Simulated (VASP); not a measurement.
# Ge in VASP: notebook

The runs below take Ge through single point, with PBE.

Everything below comes from runs of VASP 6.6.1. Logs are shortened: lines on timing, memory, paths and dates and some standing lists are left out, and cuts for length are marked.

### Step 1. The cell of the first run

The cell holds a slab with vacuum, 2 atoms: a = 3.986 Å, b = 3.986 Å, c = 28.000 Å, α = 90.00°, β = 90.00°, γ = 120.00°.

### Step 2. Single point, PBE

Input file INCAR:

```
SYSTEM = Ge
ALGO = Normal ; DIPOL = 0.5 0.5 0.500
EDIFF = 1E-6 ; ENCUT = 520
GGA = PE ; IDIPOL = 3
ISIF = 2 ; ISMEAR = 0
LASPH = .True. ; LCHARG = .False.
LDIPOL = .True. ; LREAL = .False.
LWAVE = .False. ; NBANDS = 21
NELM = 100 ; PREC = Accurate
SIGMA = 0.1
```

Input file KPOINTS:

```
k-points
0
Gamma
  12 12 1
  0 0 0
```

Input file POSCAR:

```
Ge
1.0
    3.9860000000      0.0000000000      0.0000000000
   -1.9930000000      3.4519772595      0.0000000000
    0.0000000000      0.0000000000     28.0000000000
Ge
2
Direct
    0.3333333333      0.6666666667      0.5025892857
    0.6666666667      0.3333333333      0.4974107143
```

Potentials or basis: VASP PAW PBE potentials, release 64 (Ge_d).

Run with:

```sh
> cat potpaw_PBE.64/Ge_d/POTCAR > POTCAR
> mpirun -np 1 vasp_std > vasp.out
```

OUTCAR:

```text
SYSTEM = Ge
   EDIFF = 1E-6
   ENCUT = 520
   GGA = PE
   ISIF = 2
   ISMEAR = 0
   LASPH = .True.
   LREAL = .False.
   NELM = 100
   PREC = Accurate

 ion  position               nearest neighbor table
   1  0.333  0.667  0.503-   2 2.31   2 2.31   2 2.31
   2  0.667  0.333  0.497-   1 2.31   1 2.31   1 2.31

  LATTYP: Found a hexagonal cell.
 ALAT       =     3.9860000000
 C/A-ratio  =     7.0245860512

  Lattice vectors:

 A1 = (   3.9860000000,   0.0000000000,   0.0000000000)
 A2 = (  -1.9930000000,   3.4519772595,   0.0000000000)
 A3 = (   0.0000000000,   0.0000000000,  28.0000000000)

Analysis of symmetry for initial positions (statically):
=====================================================================
 Subroutine PRICEL returns:
 Original cell was already a primitive cell.

 Routine SETGRP: Setting up the symmetry group for a
 hexagonal supercell.

 Subroutine GETGRP returns: Found 12 space group operations
 (whereof 12 operations were pure point group operations)
 out of a pool of 24 trial point group operations.

The static configuration has the point symmetry D_3d.

Analysis of symmetry for dynamics (positions and initial velocities):
=====================================================================
 Subroutine PRICEL returns:
 Original cell was already a primitive cell.

 Routine SETGRP: Setting up the symmetry group for a
 hexagonal supercell.

 Subroutine GETGRP returns: Found 12 space group operations
 (whereof 12 operations were pure point group operations)
 out of a pool of 24 trial point group operations.

The dynamic configuration has the point symmetry D_3d.

 Subroutine INISYM returns: Found 12 space group operations
 (whereof 12 operations are pure point group operations),
 and found     1 'primitive' translations

----------------------------------------------------------------------------------------

                                     Primitive cell

  volume of cell :     385.2683

  direct lattice vectors                    reciprocal lattice vectors
     3.986000000  0.000000000  0.000000000     0.250878073  0.144844523  0.000000000
    -1.993000000  3.451977260  0.000000000     0.000000000  0.289689046  0.000000000
     0.000000000  0.000000000 28.000000000     0.000000000  0.000000000  0.035714286

  length of vectors
     3.986000000  3.986000000 28.000000000     0.289689046  0.289689046  0.035714286

  position of ions in fractional coordinates (direct lattice)
     0.333333333  0.666666667  0.502589286
     0.666666667  0.333333333  0.497410714

  ion indices of the primitive-cell ions
   primitive index   ion index
                 1           1
                 2           2

----------------------------------------------------------------------------------------

 KPOINTS: k-points

Automatic generation of k-mesh.
 Grid dimensions read from file:
 generate k-points for:   12   12    1

 Generating k-lattice:

  Cartesian coordinates                     Fractional coordinates (reciprocal lattice)
     0.020906506  0.012070377  0.000000000     0.083333333  0.000000000  0.000000000
     0.000000000  0.024140754  0.000000000     0.000000000  0.083333333  0.000000000
     0.000000000  0.000000000  0.035714286     0.000000000  0.000000000  1.000000000

  Length of vectors
     0.024140754  0.024140754  0.035714286

  Shift w.r.t. Gamma in fractional coordinates (k-lattice)
     0.000000000  0.000000000  0.000000000

 Subroutine IBZKPT returns following result:
 ===========================================

 Found     19 irreducible k-points:

 Following reciprocal coordinates:
            Coordinates               Weight
  0.000000  0.000000  0.000000      1.000000
  0.083333  0.000000  0.000000      6.000000
  0.166667  0.000000  0.000000      6.000000
  0.250000  0.000000  0.000000      6.000000
  0.333333  0.000000  0.000000      6.000000
  0.416667  0.000000  0.000000      6.000000
[... 11 lines left out ...]
  0.333333  0.250000  0.000000     12.000000
  0.333333  0.333333  0.000000      2.000000
   k-points           NKPTS =     19   k-points in BZ     NKDIM =     19   number of bands    NBANDS=     21
   number of dos      NEDOS =    301   number of ions     NIONS =      2
   total plane-waves  NPLWV = 189000
   dimension x,y,z NGX =    30 NGY =   30 NGZ =  210
   dimension x,y,z NGXF=    60 NGYF=   60 NGZF=  420
   ions per type =               2
   NGX,Y,Z   is equivalent  to a cutoff of  12.51, 12.51, 12.47 a.u.
   NGXF,Y,Z  is equivalent  to a cutoff of  25.02, 25.02, 24.94 a.u.
 SYSTEM =  Ge
   PREC   = accura    normal or accurate (medium, high low for compatibility)
   ISTART =      0    job   : 0-new  1-cont  2-samecut
   ICHARG =      2    charge: 1-file 2-atom 10-const
   ISPIN  =      1    spin polarized calculation?
   LNONCOLLINEAR =      F non collinear calculations
   LSORBIT =      F    spin-orbit coupling
   LASPH  =      T    aspherical Exc in radial PAW
   ENCUT  =  520.0 eV  38.22 Ry    6.18 a.u.   7.41  7.41 52.06*2*pi/ulx,y,z
   NELM   =    100;   NELMIN=  2; NELMDL= -5     # of ELM steps
   EDIFF  = 0.1E-05   stopping-criterion for ELM
   LREAL  =      F    real-space projection
   EDIFFG = 0.1E-04   stopping-criterion for IOM
   NSW    =      0    number of steps for IOM
   IBRION =     -1    ionic relax: 0-MD 1-quasi-New 2-CG
   NFREE  =      0    steps in history (QN), initial steepest desc. (CG)
   ISIF   =      2    stress and relaxation
   ISYM   =      2    0-nonsym 1-usesym 2-fastsym
   POTIM  = 0.5000    time-step for ionic-motion
   TEBEG  =    0.0;   TEEND  =   0.0 temperature during run
   PSTRESS=    0.0 pullay stress
   NELECT =      28.0000    total number of electrons
   NUPDOWN=      -1.0000    fix difference up-down
   EMIN   =  10.00;   EMAX   =-10.00  energy-range for DOS
   EFERMI =   0.00;   METHOD = LEGACY
   ISMEAR =     0;   SIGMA  =   0.10  broadening in eV -4-tet -1-fermi 0-gaus
   EFERMI_NEDOS =   21; number of points for ismear=-14 and -15
   IALGO  =     38    algorithm
   IMIX   =      4    mixing-type and parameters
     AMIX     =   0.40;   BMIX     =  1.00
     AMIX_MAG =   1.60;   BMIX_MAG =  1.00
  volume/ion in A,a.u.               =     192.63      1299.96
  Fermi-wavevector in a.u.,A,eV,Ry     =   0.683187  1.291037  6.350449  0.466745
  Thomas-Fermi vector in A             =   1.762478
   LORBIT       =      0    0 simple, 1 ext, 2 COOP (PROOUT), +10 PAW based schemes
   GGA     = PE    functional components
   LHFCALC =     F    Hartree Fock is set to
   AEXX    =    0.0000 exact exchange contribution
   IVDW    =     0    specifies the selected vdW correction
   LEPSILON=     F    determine dielectric tensor
   LRPA    =     F    only Hartree local field effects (RPA)
 non-spin polarized calculation
 Gauss-broadening in eV      SIGMA  =   0.10
  energy-cutoff  :      520.00
  volume of cell :      385.27
 maximum number of plane-waves:     10467
 NGX is ok and might be reduce to    30

 number of electron      28.0000004 magnetization

 dipolmoment           0.000000      0.000000     -0.000000 electrons x Angstroem

 Free energy of the ion-electron system (eV)
  ---------------------------------------------------
  ext. energy  EPLUGINS =         0.00000000
  ---------------------------------------------------
  free energy    TOTEN  =        -7.79708762 eV

  energy without entropy =       -7.79583928  energy(sigma->0) =       -7.79646345

 E-fermi :  -3.2805     XC(G=0):  -1.6301

 val. band max:       -3.8210789379   @ k =   0.3333   0.2500   0.0000
 cond. band min:      -3.2327944900   @ k =   0.3333   0.3333   0.0000
 fundamental gap:      0.5882844478
 Fermi energy:        -3.2804880329

 k-point     1 :       0.0000    0.0000    0.0000
  band No.  band energies     occupation
      1     -28.5061      2.00000
      2     -28.4689      2.00000
      3     -28.4689      2.00000
      4     -28.4180      2.00000
      5     -28.4180      2.00000
      6     -28.2632      2.00000
[... 13 lines left out ...]
     20       1.1487      0.00000
     21       1.5775      0.00000

 k-point     2 :       0.0833    0.0000    0.0000
  band No.  band energies     occupation
      1     -28.5083      2.00000
      2     -28.4837      2.00000
      3     -28.4801      2.00000
      4     -28.4167      2.00000
      5     -28.4135      2.00000
      6     -28.2554      2.00000
[... 13 lines left out ...]
     20       1.2356      0.00000
     21       1.6641      0.00000

 k-point     3 :       0.1667    0.0000    0.0000
  band No.  band energies     occupation
      1     -28.5252      2.00000
      2     -28.5146      2.00000
      3     -28.4917      2.00000
      4     -28.4174      2.00000
      5     -28.4038      2.00000
      6     -28.2503      2.00000
[... 13 lines left out ...]
     20       1.3392      0.00000
     21       1.5181      0.00000

 k-point     4 :       0.2500    0.0000    0.0000
  band No.  band energies     occupation
      1     -28.5552      2.00000
      2     -28.5467      2.00000
      3     -28.4916      2.00000
      4     -28.4210      2.00000
      5     -28.3917      2.00000
      6     -28.2591      2.00000
[... 13 lines left out ...]
     20       1.9439      0.00000
     21       2.3555      0.00000

 k-point     5 :       0.3333    0.0000    0.0000
  band No.  band energies     occupation
      1     -28.5821      2.00000
      2     -28.5730      2.00000
      3     -28.4888      2.00000
      4     -28.4252      2.00000
      5     -28.3784      2.00000
      6     -28.2720      2.00000
[... 13 lines left out ...]
     20       2.9532      0.00000
     21       3.1416      0.00000
[... 262 lines left out ...]
     20       4.2137      0.00000
     21       4.4452      0.00000

 k-point    17 :       0.2500    0.2500    0.0000
  band No.  band energies     occupation
      1     -28.6463      2.00000
      2     -28.5331      2.00000
      3     -28.5002      2.00000
      4     -28.4339      2.00000
      5     -28.3550      2.00000
      6     -28.2908      2.00000
[... 13 lines left out ...]
     20       3.3581      0.00000
     21       3.5151      0.00000

 k-point    18 :       0.3333    0.2500    0.0000
  band No.  band energies     occupation
      1     -28.6599      2.00000
      2     -28.5295      2.00000
      3     -28.5024      2.00000
      4     -28.4369      2.00000
      5     -28.3403      2.00000
      6     -28.3052      2.00000
[... 13 lines left out ...]
     20       4.0896      0.00000
     21       4.1678      0.00000

 k-point    19 :       0.3333    0.3333    0.0000
  band No.  band energies     occupation
      1     -28.6665      2.00000
      2     -28.5143      2.00000
      3     -28.5143      2.00000
      4     -28.4385      2.00000
      5     -28.3225      2.00000
      6     -28.3225      2.00000
[... 13 lines left out ...]
     20       3.8361      0.00000
     21       3.8361      0.00000

------------------------ aborting loop because EDIFF is reached ----------------------------------------

 vacuum level on the upper side and lower side of the slab       (xc-potential included)        -0.006        -0.006

  FORCE on cell =-STRESS in cart. coord.  units (eV):
  Direction    XX          YY          ZZ          XY          YZ          ZX
  --------------------------------------------------------------------------------------
  -------------------------------------------------------------------------------------
  Total        2.1145329      2.1145329      0.0396246      0.0000000      0.0000000      0.0000000
  in kB        8.7935003      8.7935003      0.1647828      0.0000000      0.0000000      0.0000000
  external PRESSURE =       5.9172611 kB  Pullay stress =       0.0000000 kB

 VOLUME and BASIS-vectors are now :
 -----------------------------------------------------------------------------
  energy-cutoff  :      520.00
  volume of cell :      385.27
      direct lattice vectors                 reciprocal lattice vectors
     3.986000000  0.000000000  0.000000000     0.250878073  0.144844523  0.000000000
    -1.993000000  3.451977260  0.000000000     0.000000000  0.289689046  0.000000000
     0.000000000  0.000000000 28.000000000     0.000000000  0.000000000  0.035714286

 POSITION                                       TOTAL-FORCE (eV/Angst)
 -----------------------------------------------------------------------------------
     -0.00000      2.30132     14.07250        -0.000000     -0.000000      0.377362
      1.99300      1.15066     13.92750         0.000000      0.000000     -0.377362
 -----------------------------------------------------------------------------------
    total drift:                                0.000000     -0.000000      0.000000

  FREE ENERGIE OF THE ION-ELECTRON SYSTEM (eV)
  ---------------------------------------------------
  free  energy   TOTEN  =        -7.7970876244 eV

  energy  without entropy=       -7.7958392800  energy(sigma->0) =       -7.79646345

 vacuum level on the upper side and lower side of the slab         1.114         1.114
```

Run time: 3.3 min. Hardware: 1 thread of Intel Xeon Platinum 8375C at 2.90GHz (Ice Lake), shared host; peak memory 0.5 GiB.

Results:

- Free energy: -7.7971 eV
- Largest force: 0.377 eV/Å
- Band gap on the k mesh: zero (bands 14 and 15 overlap by 0.62 eV)

Forces on the atoms (eV/Å):
```
Ge   0.000  0.000  0.377
Ge   0.000  0.000 -0.377
```

### Step 3. Single point, PBE

Input file INCAR:

```
ALGO = Normal
DIPOL = 0.5 0.5 0.500
EDIFF = 1E-6
ENCUT = 520
GGA = PE
IDIPOL = 3
ISIF = 2
ISMEAR = 0
LASPH = True
LCHARG = False
LDIPOL = True
LREAL = False
LWAVE = False
NBANDS = 21
NELM = 80
PREC = Accurate
SIGMA = 0.1
```

Input file KPOINTS:

```
k-points
0
Gamma
  12 12 1
```

Input file POSCAR:

```
Ge
1.0
    3.9860000000      0.0000000000      0.0000000000
   -1.9930000000      3.4519772595      0.0000000000
    0.0000000000      0.0000000000     28.0000000000
Ge
2
Direct
    0.3333333333      0.6666666667      0.5077857143
    0.6666666667      0.3333333333      0.4922142857
```

Potentials or basis: VASP PAW PBE potentials, release 64 (Ge_d).

Run with:

```sh
> cat potpaw_PBE.64/Ge_d/POTCAR > POTCAR
> mpirun -np 1 vasp_std > vasp.out
```

OUTCAR:

```text
EDIFF = 1E-6
   ENCUT = 520
   GGA = PE
   ISIF = 2
   ISMEAR = 0
   LASPH = True
   LREAL = False
   NELM = 80
   PREC = Accurate

 ion  position               nearest neighbor table
   1  0.333  0.667  0.508-   2 2.34   2 2.34   2 2.34
   2  0.667  0.333  0.492-   1 2.34   1 2.34   1 2.34

  LATTYP: Found a hexagonal cell.
 ALAT       =     3.9860000000
 C/A-ratio  =     7.0245860512

  Lattice vectors:

[... 642 lines left out ...]
 vacuum level on the upper side and lower side of the slab       (xc-potential included)        -0.006        -0.006

  FORCE on cell =-STRESS in cart. coord.  units (eV):
  Direction    XX          YY          ZZ          XY          YZ          ZX
  --------------------------------------------------------------------------------------
  -------------------------------------------------------------------------------------
  Total        1.6345829      1.6345829      0.2612885      0.0000000      0.0000000     -0.0000000
  in kB        6.7975793      6.7975793      1.0865947      0.0000000      0.0000000     -0.0000000
  external PRESSURE =       4.8939177 kB  Pullay stress =       0.0000000 kB

 VOLUME and BASIS-vectors are now :
 -----------------------------------------------------------------------------
  energy-cutoff  :      520.00
  volume of cell :      385.27
      direct lattice vectors                 reciprocal lattice vectors
     3.986000000  0.000000000  0.000000000     0.250878073  0.144844523  0.000000000
    -1.993000000  3.451977260  0.000000000     0.000000000  0.289689046  0.000000000
     0.000000000  0.000000000 28.000000000     0.000000000  0.000000000  0.035714286

 POSITION                                       TOTAL-FORCE (eV/Angst)
 -----------------------------------------------------------------------------------
     -0.00000      2.30132     14.21800         0.000000      0.000000      0.632784
      1.99300      1.15066     13.78200        -0.000000     -0.000000     -0.632784
 -----------------------------------------------------------------------------------
    total drift:                                0.000000      0.000000     -0.000000

  FREE ENERGIE OF THE ION-ELECTRON SYSTEM (eV)
  ---------------------------------------------------
  free  energy   TOTEN  =        -7.9641053351 eV

  energy  without entropy=       -7.9622780127  energy(sigma->0) =       -7.96319167

 vacuum level on the upper side and lower side of the slab         1.094         1.094
```

OSZICAR:

```text
N       E                     dE             d eps       ncg     rms          rms(c)
DAV:   1     0.156624872660E+03    0.15662E+03   -0.13942E+04   958   0.130E+03
DAV:   2     0.973445842213E+01   -0.14689E+03   -0.14209E+03  1038   0.263E+02
DAV:   3    -0.732018402581E+01   -0.17055E+02   -0.17014E+02  1032   0.110E+02
DAV:   4    -0.808693586007E+01   -0.76675E+00   -0.76421E+00  1055   0.270E+01
[... 11 lines left out ...]
DAV:  16    -0.796407793145E+01   -0.35137E-04   -0.14590E-06   781   0.685E-03    0.611E-04
DAV:  17    -0.796409708799E+01   -0.19157E-04   -0.87218E-07   737   0.623E-03    0.443E-04
DAV:  18    -0.796410009407E+01   -0.30061E-05   -0.30059E-08   745   0.195E-03    0.184E-04
DAV:  19    -0.796410464871E+01   -0.45546E-05   -0.10464E-07   739   0.213E-03    0.906E-05
DAV:  20    -0.796410533514E+01   -0.68643E-06   -0.59538E-09   666   0.121E-03
   1 F= -.79641053E+01 E0= -.79631917E+01  d E =-.182732E-02
```

stdout:

```text
POSCAR found type information on POSCAR Ge
 POSCAR found :  1 types and       2 ions
 scaLAPACK will be used
 LDA part: xc-table for (Slater+PW92), standard interpolation
 POSCAR, INCAR and KPOINTS ok, starting setup
 FFT: planning ... GRIDC
 FFT: planning ... GRID_SOFT
 FFT: planning ... GRID
 WAVECAR not read
 entering main loop
```

Run time: 2.6 min. Hardware: 1 thread of Intel Xeon Platinum 8375C at 2.90GHz (Ice Lake), shared host; peak memory 0.5 GiB.

What came out:

- Free energy: -7.9641 eV
- Largest force: 0.633 eV/Å
- Band gap on the k mesh: zero (bands 14 and 15 overlap by 0.05 eV)

Forces in eV/Å, atoms in the order of the input:
```
Ge   0.000  0.000  0.633
Ge   0.000  0.000 -0.633
```

### Step 4. Single point, PBE

Input file INCAR:

```
ALGO     = Normal         # electronic algorithm
DIPOL    = 0.5 0.5 0.500
EDIFF    = 1E-7           # SCF threshold, eV
ENCUT    = 520            # plane-wave cutoff, eV
GGA      = PE             # functional
IDIPOL   = 3            
ISIF     = 2              # what is computed and relaxed
ISMEAR   = 0              # smearing method
LASPH    = T              # aspherical terms in the spheres
LCHARG   = T              # write CHGCAR
LDIPOL   = T            
LELF     = T              # ELF
LREAL    = F              # projectors in reciprocal space
LVACPOTAV= T            
LVHAR    = T            
LWAVE    = F              # write WAVECAR
NBANDS   = 21             # bands
NELM     = 80             # most SCF steps
PREC     = Accurate       # precision mode
SIGMA    = 0.1            # smearing width, eV
```

KPOINTS is that of step 3.

Input file POSCAR:

```
Ge
1.0
    3.9860000000      0.0000000000      0.0000000000
   -1.9930000000      3.4519772595      0.0000000000
    0.0000000000      0.0000000000     28.0000000000
Ge
2
Direct
    0.3333333333      0.6666666667      0.5129821429
    0.6666666667      0.3333333333      0.4870178571
```

Run with:

```sh
> cat potpaw_PBE.64/Ge_d/POTCAR > POTCAR
> mpirun -np 1 vasp_std > vasp.out
```

It took 2.9 min on 1 thread of Intel Xeon Platinum 8375C at 2.90GHz (Ice Lake), shared host; peak memory 0.49 GiB.

The run converged. Its results:

```yaml
Free_energy: -8.0657 eV
Largest_force: 0.112 eV/Å
Band_gap_on_the_k_mesh: zero (filled and empty bands touch)
Work_function_of_the_upper_face: 4.47 eV
Work_function_of_the_lower_face: 4.47 eV
```

Forces on the atoms (eV/Å):
```
Ge   0.000  0.000 -0.112
Ge   0.000  0.000  0.112
```

Levels at points of the mesh, in eV from the Fermi level:
```
           k point  band 10  band 11  band 12  band 13  band 14  band 15  band 16  band 17  band 18  band 19
(0.00, 0.00, 0.00)   -24.13   -11.31    -3.58    -0.26    -0.26     0.93     2.21     4.07     4.07     4.23
(0.50, 0.00, 0.00)   -24.08    -9.19    -7.34    -1.86    -1.18     0.67     1.85     5.43     6.39     7.00
```

### Step 5. Summary

| cell | gap on the mesh (eV) | largest force (eV/Å) |
| --- | --- | --- |
| as given, atomic positions A | none | 0.38 |
| as given, atomic positions B | none | 0.63 |
| as given, atomic positions C | none | 0.11 |

Alike in all rows: task single point; level PBE; potentials or basis VASP PAW PBE potentials, release 64 (Ge_d); no spin polarisation; k mesh 12 × 12 × 1; cutoff (eV) 520; smearing gaussian 0.1 eV.

Absolute energies hang on the potentials; compare differences alone.

The gap in the log of VASP goes by the Fermi energy; the results here count the filled bands.